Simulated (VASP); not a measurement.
# Ni in VASP: further runs

The runs below take Ni through single point, with PBE.

Everything below comes from runs of VASP 6.6.1. Logs are shortened: lines on timing, memory, paths and dates and some standing lists are left out, and cuts for length are marked.

## Step 1: The cell of the first run

The structure is tetragonal, space group I4/mmm (No. 139). The conventional cell has a = 2.413 Å, b = 2.413 Å, c = 3.582 Å, α = 90.00°, β = 90.00°, γ = 90.00°. Ni (site symmetry 4/mmm) has 12 Ni at 2.41 to 2.47 Å within 3.2 Å.

## Step 2: Single point, PBE, collinear spin, ferromagnetic start (biaxial strain in the a-b plane: -3.0 %)

INCAR reads:

```
SYSTEM = Ni
ALGO = Fast
EDIFF = 1E-7
ENCUT = 520
GGA = PE
ISIF = 2
ISMEAR = 0
ISPIN = 2
LASPH = .True.
LCHARG = .False.
LMAXMIX = 4
LORBIT = 11
LREAL = .False.
LWAVE = .False.
MAGMOM = 0.75 0.75
NBANDS = 21
NELM = 150
PREC = Accurate
SIGMA = 0.1
```

KPOINTS reads:

```
k-points
0
Gamma
  20 20 14
  0 0 0
```

POSCAR reads:

```
Ni
1.0
    1.7064828295      1.7064828295      0.0000000000
   -1.7064828295      1.7064828295      0.0000000000
    0.0000000000      0.0000000000      3.5818546813
Ni
2
Direct
    0.0000000000      0.0000000000      0.0000000000
    0.5000000000      0.5000000000      0.5000000000
```

Potentials or basis: VASP PAW PBE potentials, release 64 (Ni).

Launch:

```bash
$ cat potpaw_PBE.64/Ni/POTCAR > POTCAR
$ mpirun -np 1 vasp_std > vasp.out
```

OUTCAR:

```text
SYSTEM = Ni
   EDIFF = 1E-7
   ENCUT = 520
   GGA = PE
   ISIF = 2
   ISMEAR = 0
   ISPIN = 2
   LASPH = .True.
   LORBIT = 11
   LREAL = .False.
   NELM = 150
   PREC = Accurate

 ion  position               nearest neighbor table
   1  0.000  0.000  0.000-   2 2.47   2 2.47   2 2.47   2 2.47   2 2.47   2 2.47   2 2.47   2 2.47

   2  0.500  0.500  0.500-   1 2.47   1 2.47   1 2.47   1 2.47   1 2.47   1 2.47   1 2.47   1 2.47

  LATTYP: Found a simple tetragonal cell.
 ALAT       =     2.4133311614
 C/A-ratio  =     1.4841952644

  Lattice vectors:

 A1 = (   1.7064828295,   1.7064828295,   0.0000000000)
 A2 = (  -1.7064828295,   1.7064828295,   0.0000000000)
 A3 = (   0.0000000000,   0.0000000000,   3.5818546813)

Analysis of symmetry for initial positions (statically):
=====================================================================
 Subroutine PRICEL returns following result:

  LATTYP: Found a body centered tetragonal cell.
 ALAT       =     2.4133311614
 C/A-ratio  =     1.4841952644

  Lattice vectors:

 A1 = (   1.7064828295,   0.0000000000,  -1.7909273406)
 A2 = (  -1.7064828295,   0.0000000000,  -1.7909273407)
 A3 = (   0.0000000000,   1.7064828295,   1.7909273407)

   2 primitive cells build up your supercell.

 Routine SETGRP: Setting up the symmetry group for a
 simple tetragonal supercell.

 Subroutine GETGRP returns: Found 16 space group operations
 (whereof 16 operations were pure point group operations)
 out of a pool of 16 trial point group operations.

The static configuration has the point symmetry D_4h.

Analysis of symmetry for dynamics (positions and initial velocities):
=====================================================================
 Subroutine PRICEL returns following result:

  LATTYP: Found a body centered tetragonal cell.
 ALAT       =     2.4133311614
 C/A-ratio  =     1.4841952644

  Lattice vectors:

 A1 = (   1.7064828295,   0.0000000000,  -1.7909273406)
 A2 = (  -1.7064828295,   0.0000000000,  -1.7909273407)
 A3 = (   0.0000000000,   1.7064828295,   1.7909273407)

   2 primitive cells build up your supercell.

 Routine SETGRP: Setting up the symmetry group for a
 simple tetragonal supercell.

 Subroutine GETGRP returns: Found 16 space group operations
 (whereof 16 operations were pure point group operations)
 out of a pool of 16 trial point group operations.

The dynamic configuration has the point symmetry D_4h.

Analysis of structural, dynamic, and magnetic symmetry:
=====================================================================
 Subroutine PRICEL returns following result:

  LATTYP: Found a body centered tetragonal cell.
 ALAT       =     2.4133311614
 C/A-ratio  =     1.4841952644

  Lattice vectors:

 A1 = (   1.7064828295,   0.0000000000,  -1.7909273406)
 A2 = (  -1.7064828295,   0.0000000000,  -1.7909273407)
 A3 = (   0.0000000000,   1.7064828295,   1.7909273407)

   2 primitive cells build up your supercell.

 Routine SETGRP: Setting up the symmetry group for a
 simple tetragonal supercell.

 Subroutine GETGRP returns: Found 16 space group operations
 (whereof 16 operations were pure point group operations)
 out of a pool of 16 trial point group operations.

The overall configuration has the point symmetry D_4h.

 Subroutine INISYM returns: Found 16 space group operations
 (whereof 16 operations are pure point group operations),
 and found     2 'primitive' translations

----------------------------------------------------------------------------------------

                                     Primitive cell

  volume of cell :      10.4307

  direct lattice vectors                    reciprocal lattice vectors
     1.706482830  0.000000000 -1.790927341     0.293000311  0.293000311 -0.279184972
    -1.706482830  0.000000000 -1.790927341    -0.293000311  0.293000311 -0.279184972
     0.000000000  1.706482830  1.790927341     0.000000000  0.586000622  0.000000000

  length of vectors
     2.473763203  2.473763203  2.473763203     0.499642486  0.499642486  0.586000622

  position of ions in fractional coordinates (direct lattice)
     0.000000000  0.000000000  0.000000000

  ion indices of the primitive-cell ions
   primitive index   ion index
                 1           1

----------------------------------------------------------------------------------------

 KPOINTS: k-points

Automatic generation of k-mesh.
 Grid dimensions read from file:
 generate k-points for:   20   20   14

 Generating k-lattice:

  Cartesian coordinates                     Fractional coordinates (reciprocal lattice)
     0.014650016  0.014650016  0.000000000     0.050000000  0.000000000  0.000000000
    -0.014650016  0.014650016  0.000000000     0.000000000  0.050000000  0.000000000
     0.000000000  0.000000000  0.019941784     0.000000000  0.000000000  0.071428571

  Length of vectors
     0.020718251  0.020718251  0.019941784

  Shift w.r.t. Gamma in fractional coordinates (k-lattice)
     0.000000000  0.000000000  0.000000000

 Subroutine IBZKPT returns following result:
 ===========================================

 Found    528 irreducible k-points:

 Following reciprocal coordinates:
            Coordinates               Weight
  0.000000  0.000000  0.000000      1.000000
  0.050000  0.000000  0.000000      4.000000
  0.100000  0.000000  0.000000      4.000000
  0.150000  0.000000  0.000000      4.000000
  0.200000  0.000000  0.000000      4.000000
  0.250000  0.000000  0.000000      4.000000
[... 16 lines left out ...]
  0.150000  0.100000  0.000000      8.000000
  0.200000  0.100000  0.000000      8.000000
 [... further k-points ...]
   k-points           NKPTS =    528   k-points in BZ     NKDIM =    528   number of bands    NBANDS=     21
   number of dos      NEDOS =    301   number of ions     NIONS =      2
   total plane-waves  NPLWV =   9072
   dimension x,y,z NGX =    18 NGY =   18 NGZ =   28
   dimension x,y,z NGXF=    36 NGYF=   36 NGZF=   56
   ions per type =               2
   NGX,Y,Z   is equivalent  to a cutoff of  12.40, 12.40, 13.00 a.u.
   NGXF,Y,Z  is equivalent  to a cutoff of  24.80, 24.80, 25.99 a.u.
 SYSTEM =  Ni
   PREC   = accura    normal or accurate (medium, high low for compatibility)
   ISTART =      0    job   : 0-new  1-cont  2-samecut
   ICHARG =      2    charge: 1-file 2-atom 10-const
   ISPIN  =      2    spin polarized calculation?
   LNONCOLLINEAR =      F non collinear calculations
   LSORBIT =      F    spin-orbit coupling
   LASPH  =      T    aspherical Exc in radial PAW
   ENCUT  =  520.0 eV  38.22 Ry    6.18 a.u.   4.49  4.49  6.66*2*pi/ulx,y,z
   NELM   =    150;   NELMIN=  2; NELMDL= -5     # of ELM steps
   EDIFF  = 0.1E-06   stopping-criterion for ELM
   LREAL  =      F    real-space projection
   EDIFFG = 0.1E-05   stopping-criterion for IOM
   NSW    =      0    number of steps for IOM
   IBRION =     -1    ionic relax: 0-MD 1-quasi-New 2-CG
   NFREE  =      0    steps in history (QN), initial steepest desc. (CG)
   ISIF   =      2    stress and relaxation
   ISYM   =      2    0-nonsym 1-usesym 2-fastsym
   POTIM  = 0.5000    time-step for ionic-motion
   TEBEG  =    0.0;   TEEND  =   0.0 temperature during run
   PSTRESS=    0.0 pullay stress
   NELECT =      20.0000    total number of electrons
   NUPDOWN=      -1.0000    fix difference up-down
   EMIN   =  10.00;   EMAX   =-10.00  energy-range for DOS
   EFERMI =   0.00;   METHOD = LEGACY
   ISMEAR =     0;   SIGMA  =   0.10  broadening in eV -4-tet -1-fermi 0-gaus
   EFERMI_NEDOS =   21; number of points for ismear=-14 and -15
   IALGO  =     68    algorithm
   IMIX   =      4    mixing-type and parameters
     AMIX     =   0.40;   BMIX     =  1.00
     AMIX_MAG =   1.60;   BMIX_MAG =  1.00
  volume/ion in A,a.u.               =      10.43        70.39
  Fermi-wavevector in a.u.,A,eV,Ry     =   1.614250  3.050491 35.454119  2.605804
  Thomas-Fermi vector in A             =   2.709189
   LORBIT       =     11    0 simple, 1 ext, 2 COOP (PROOUT), +10 PAW based schemes
   GGA     = PE    functional components
   LHFCALC =     F    Hartree Fock is set to
   AEXX    =    0.0000 exact exchange contribution
   IVDW    =     0    specifies the selected vdW correction
   LEPSILON=     F    determine dielectric tensor
   LRPA    =     F    only Hartree local field effects (RPA)
 spin polarized calculation
 RMM-DIIS sequential band-by-band and
 Gauss-broadening in eV      SIGMA  =   0.10
  energy-cutoff  :      520.00
  volume of cell :       20.86
 maximum number of plane-waves:       582
 NGX is ok and might be reduce to    18
   NGX =  9   NGY =  9   NGZ = 13

 number of electron      19.9999994 magnetization       1.2408015

 Free energy of the ion-electron system (eV)
  ---------------------------------------------------
  ext. energy  EPLUGINS =         0.00000000
  ---------------------------------------------------
  free energy    TOTEN  =       -10.90908779 eV

  energy without entropy =      -10.89199530  energy(sigma->0) =      -10.90054154

 E-fermi :   9.9840     XC(G=0): -13.5060

 val. band max:        9.9835788435   @ k =   0.1500   0.1000   0.4286
 cond. band min:       9.9846452847   @ k =   0.4000   0.0000   0.4286
 fundamental gap:      0.0010664412
 Fermi energy:         9.9840430730

 spin component 1

 k-point     1 :       0.0000    0.0000    0.0000
  band No.  band energies     occupation
      1       0.6788      1.00000
      2       5.0419      1.00000
      3       5.5894      1.00000
      4       7.2397      1.00000
      5       7.5585      1.00000
      6       7.5585      1.00000
[... 565 lines left out ...]
     20      36.2618      0.00000
     21      41.4641      0.00000

 [... further k-points ...]

 spin component 2

 k-point     1 :       0.0000    0.0000    0.0000
  band No.  band energies     occupation
      1       0.6487      1.00000
      2       5.3790      1.00000
      3       6.2131      1.00000
      4       7.9870      1.00000
      5       8.3029      1.00000
      6       8.3029      1.00000
[... 565 lines left out ...]
     20      36.2431      0.00000
     21      41.5620      0.00000

 [... further k-points ...]

------------------------ aborting loop because EDIFF is reached ----------------------------------------

  FORCE on cell =-STRESS in cart. coord.  units (eV):
  Direction    XX          YY          ZZ          XY          YZ          ZX
  --------------------------------------------------------------------------------------
  -------------------------------------------------------------------------------------
  Total        1.5650519      1.5650519      0.6017136      0.0000000      0.0000000     -0.0000000
  in kB      120.1980784    120.1980784     46.2124077      0.0000000      0.0000000     -0.0000000
  external PRESSURE =      95.5361882 kB  Pullay stress =       0.0000000 kB

 VOLUME and BASIS-vectors are now :
 -----------------------------------------------------------------------------
  energy-cutoff  :      520.00
  volume of cell :       20.86
      direct lattice vectors                 reciprocal lattice vectors
     1.706482830  1.706482830  0.000000000     0.293000311  0.293000311  0.000000000
    -1.706482830  1.706482830  0.000000000    -0.293000311  0.293000311  0.000000000
     0.000000000  0.000000000  3.581854681     0.000000000  0.000000000  0.279184972

 POSITION                                       TOTAL-FORCE (eV/Angst)
 -----------------------------------------------------------------------------------
      0.00000      0.00000      0.00000        -0.000000      0.000000      0.000000
      0.00000      1.70648      1.79093         0.000000     -0.000000     -0.000000
 -----------------------------------------------------------------------------------
    total drift:                                0.000000     -0.000000     -0.000000

  FREE ENERGIE OF THE ION-ELECTRON SYSTEM (eV)
  ---------------------------------------------------
  free  energy   TOTEN  =       -10.9090877899 eV

  energy  without entropy=      -10.8919952991  energy(sigma->0) =      -10.90054154

 total charge

# of ion       s       p       d       tot
------------------------------------------
    1        0.516   0.537   8.336   9.389
    2        0.516   0.537   8.336   9.389
--------------------------------------------------
tot          1.033   1.073  16.672  18.777

 magnetization (x)

# of ion       s       p       d       tot
------------------------------------------
    1       -0.006  -0.025   0.660   0.628
    2       -0.006  -0.025   0.660   0.628
--------------------------------------------------
tot         -0.013  -0.050   1.319   1.257
```

Run time: 4.5 min. Hardware: 1 thread of Intel Xeon Platinum 8488C (Sapphire Rapids), shared host; peak memory 0.39 GiB.

Results:

```yaml
Free_energy: -10.9091 eV
Pressure: 9.6 GPa
Net_moment: 1.24 μB per cell
Site_moments: Ni +0.63 μB
Valence_electrons_inside_the_program's_atomic_spheres: Ni 9.39
```

Stress tensor (GPa, compression positive):
```
12.02  0.00  0.00
 0.00 12.02  0.00
 0.00  0.00  4.62
```

Levels at points of the mesh, in eV from the Fermi level:
Spin up:
| k point | band 7 | band 8 | band 9 | band 10 | band 11 | band 12 | band 13 | band 14 | band 15 | band 16 |
| --- | --- | --- | --- | --- | --- | --- | --- | --- | --- | --- |
| (0.00, 0.00, 0.00) | -1.48 | -1.12 | -0.51 | -0.46 | -0.46 | 1.73 | 8.74 | 16.06 | 16.06 | 20.98 |
| (0.50, 0.00, 0.00) | -1.70 | -1.70 | -1.36 | -1.36 | 1.21 | 1.21 | 11.40 | 11.40 | 12.71 | 12.71 |
| (0.50, 0.50, 0.00) | -0.55 | -0.55 | -0.33 | -0.33 | 2.88 | 2.88 | 10.05 | 10.05 | 14.82 | 14.82 |
| (0.00, 0.00, 0.50) | -1.57 | -1.57 | -1.57 | -1.57 | -0.82 | -0.82 | 19.38 | 19.38 | 20.35 | 20.35 |
| (0.50, 0.00, 0.50) | -0.65 | -0.65 | -0.53 | -0.53 | -0.36 | -0.36 | 5.99 | 5.99 | 22.16 | 22.16 |
| (0.50, 0.50, 0.50) | -1.39 | -1.39 | -0.33 | -0.33 | 8.03 | 8.03 | 8.03 | 8.03 | 10.56 | 10.56 |
Spin down:
```
           k point  band 8  band 9  band 10  band 11  band 12  band 13
(0.00, 0.00, 0.00)   -0.55    0.09     0.39     0.39     1.69     9.01
(0.50, 0.00, 0.00)   -1.16   -0.56    -0.56     1.78     1.78    11.60
(0.50, 0.50, 0.00)    0.29    0.54     0.54     2.84     2.84    10.28
(0.00, 0.00, 0.50)   -0.78   -0.78    -0.78    -0.23    -0.23    19.41
(0.50, 0.00, 0.50)   -0.42    0.10     0.10     0.22     0.22     6.41
(0.50, 0.50, 0.50)   -0.83    0.54     0.54     8.20     8.20     8.20
```

Caveat: the cell differs from its parent crystal (biaxial strain in the a-b plane: -3.0 %); the cell stands under pressure.

## Step 3: Single point, PBE, collinear spin, ferromagnetic start (biaxial strain in the a-b plane: -2.0 %, then relaxed in part)

Changes to INCAR since step 2:

```diff
@@ -1,3 +1,3 @@
 SYSTEM = Ni
-ALGO = Fast
+ALGO = Normal
 EDIFF = 1E-7
```

KPOINTS is that of step 2.

POSCAR reads:

```
Ni
1.0
    1.7240754360      1.7240754360      0.0000000000
   -1.7240754360      1.7240754360      0.0000000000
    0.0000000000      0.0000000000      3.5959049511
Ni
2
Direct
    0.0000000000      0.0000000000      0.0000000000
    0.5000000000      0.5000000000      0.5000000000
```

Potentials or basis: VASP PAW PBE potentials, release 64 (Ni).

Launch:

```bash
$ cat potpaw_PBE.64/Ni/POTCAR > POTCAR
$ mpirun -np 1 vasp_std > vasp.out
```

Run time: 4.2 min. Hardware: 1 thread of Intel Xeon Platinum 8488C (Sapphire Rapids), shared host; peak memory 0.4 GiB.

The run converged. Its results:

```yaml
Free_energy: -10.9343 eV
Pressure: 3.9 GPa
Net_moment: 1.25 μB per cell
Site_moments: Ni +0.64 μB
Valence_electrons_inside_the_program's_atomic_spheres: Ni 9.34
```

Stress tensor (GPa, compression positive):
```
 5.92  0.00  0.00
 0.00  5.92  0.00
 0.00  0.00 -0.02
```

Levels at points of the mesh, in eV from the Fermi level:
Spin up:
```
           k point  band 7  band 8  band 9  band 10  band 11  band 12  band 13  band 14  band 15  band 16
(0.00, 0.00, 0.00)   -1.43   -1.13   -0.52    -0.48    -0.48     1.82     8.63    15.70    15.70    20.56
(0.50, 0.00, 0.00)   -1.67   -1.67   -1.36    -1.36     1.14     1.14    11.25    11.25    12.54    12.54
(0.50, 0.50, 0.00)   -0.56   -0.56   -0.37    -0.37     2.80     2.80     9.76     9.76    14.65    14.65
(0.00, 0.00, 0.50)   -1.55   -1.55   -1.55    -1.55    -0.83    -0.83    19.27    19.27    19.95    19.95
(0.50, 0.00, 0.50)   -0.65   -0.65   -0.55    -0.55    -0.32    -0.32     5.80     5.80    22.04    22.04
(0.50, 0.50, 0.50)   -1.37   -1.37   -0.37    -0.37     7.87     7.87     7.87     7.87    10.34    10.34
```
Spin down:
| k point | band 6 | band 7 | band 8 | band 9 | band 10 | band 11 | band 12 | band 13 | band 14 | band 15 |
| --- | --- | --- | --- | --- | --- | --- | --- | --- | --- | --- |
| (0.00, 0.00, 0.00) | -1.63 | -0.84 | -0.55 | 0.08 | 0.38 | 0.38 | 1.77 | 8.90 | 15.71 | 15.71 |
| (0.50, 0.00, 0.00) | -2.31 | -1.13 | -1.13 | -0.54 | -0.54 | 1.70 | 1.70 | 11.45 | 11.45 | 12.67 |
| (0.50, 0.50, 0.00) | 0.05 | 0.30 | 0.30 | 0.51 | 0.51 | 2.76 | 2.76 | 10.00 | 10.00 | 14.65 |
| (0.00, 0.00, 0.50) | -1.57 | -0.76 | -0.76 | -0.76 | -0.76 | -0.24 | -0.24 | 19.30 | 19.30 | 20.02 |
| (0.50, 0.00, 0.50) | -1.71 | -0.38 | -0.38 | 0.10 | 0.10 | 0.21 | 0.21 | 6.23 | 6.23 | 21.93 |
| (0.50, 0.50, 0.50) | -2.49 | -0.80 | -0.80 | 0.51 | 0.51 | 8.05 | 8.05 | 8.05 | 8.05 | 10.50 |

Caveat: the cell differs from its parent crystal (biaxial strain in the a-b plane: -2.0 %, then relaxed in part); the cell stands under pressure.

## Step 4: Single point, PBE, collinear spin, ferromagnetic start

INCAR reads:

```
SYSTEM = Ni
ALGO = Fast ; EDIFF = 1E-6
ENCUT = 520 ; GGA = PE
ISIF = 2 ; ISMEAR = 0
ISPIN = 2 ; LASPH = .TRUE.
LCHARG = .FALSE. ; LMAXMIX = 4
LORBIT = 11 ; LREAL = .FALSE.
LWAVE = .FALSE. ; MAGMOM = 0.75 0.75 0.75 0.75
NBANDS = 32 ; NELM = 150
PREC = Accurate ; SIGMA = 0.1
```

KPOINTS reads:

```
k-points
0
G
  12 12 12
  0 0 0
```

POSCAR reads:

```
Ni
1.0
    3.5185213055      0.0000000000      0.0000000000
    0.0000000000     -3.5185213055      0.0000000000
    0.0000000000      0.0000000000     -3.5185213055
Ni
4
Direct
    0.0000000000      0.5000000000      0.5000000000
    0.5000000000      0.0000000000      0.5000000000
    0.5000000000      0.5000000000      0.0000000000
    0.0000000000      0.0000000000      0.0000000000
```

Launch:

```bash
$ cat potpaw_PBE.64/Ni/POTCAR > POTCAR
$ mpirun -np 1 vasp_std > vasp.out
```

It took 4.6 min on 1 thread of AMD EPYC 7R43 (Zen 3), shared host; peak memory 0.24 GiB.

It converged, with:

| Property | Result |
| --- | --- |
| Free energy | -21.8968 eV |
| Pressure | 0.0 GPa |
| Net moment | 2.57 μB per cell |
| Site moments | Ni +0.65 μB |
| Valence electrons inside the program's atomic spheres | Ni 9.31 |

Levels at points of the mesh, in eV from the Fermi level:
Spin up:
```csv
k point,band 19,band 20,band 21,band 22,band 23,band 24
"(0.00, 0.00, 0.00)",-0.49,-0.49,-0.49,2.44,2.44,2.44
"(0.50, 0.00, 0.00)",-0.92,-0.92,-0.49,-0.49,7.72,7.72
"(0.50, 0.50, 0.00)",-1.41,-1.41,0.95,0.95,0.95,0.95
"(0.50, 0.50, 0.50)",-0.62,-0.62,-0.29,-0.29,-0.29,-0.29
```
Spin down:
```tsv
k point	band 16	band 17	band 18	band 19	band 20	band 21	band 22	band 23
(0.00, 0.00, 0.00)	0.39	0.39	0.39	0.39	0.39	0.39	2.40	2.40
(0.50, 0.00, 0.00)	-0.81	-0.76	-0.76	-0.31	-0.31	0.39	0.39	7.90
(0.50, 0.50, 0.00)	-1.14	-0.58	-0.58	-0.58	-0.58	1.53	1.53	1.53
(0.50, 0.50, 0.50)	-0.35	0.15	0.15	0.15	0.15	0.15	0.15	0.15
```

## Step 5: Summary

| cell | k mesh | gap on the mesh (eV) | pressure (GPa) | moment (μB) |
| --- | --- | --- | --- | --- |
| a = 2.413, b = 2.413, c = 3.582 Å, 2 atoms, atomic positions A | 20 × 20 × 14 | none | 9.6 | 1.24 |
| a = 2.438, b = 2.438, c = 3.596 Å, 2 atoms, atomic positions A | 20 × 20 × 14 | none | 3.9 | 1.25 |
| a = 3.519 Å, 4 atoms, atomic positions B | 12 × 12 × 12 | none | 0.0 | 2.57 |

Alike in all rows: task single point; level PBE; potentials or basis VASP PAW PBE potentials, release 64 (Ni); spin collinear, ferromagnetic start; cutoff (eV) 520; smearing gaussian 0.1 eV.

Caveats: the cell stands under pressure (at least some runs).

Total energies depend on the potentials used, so only differences within one code and one set of settings carry meaning.
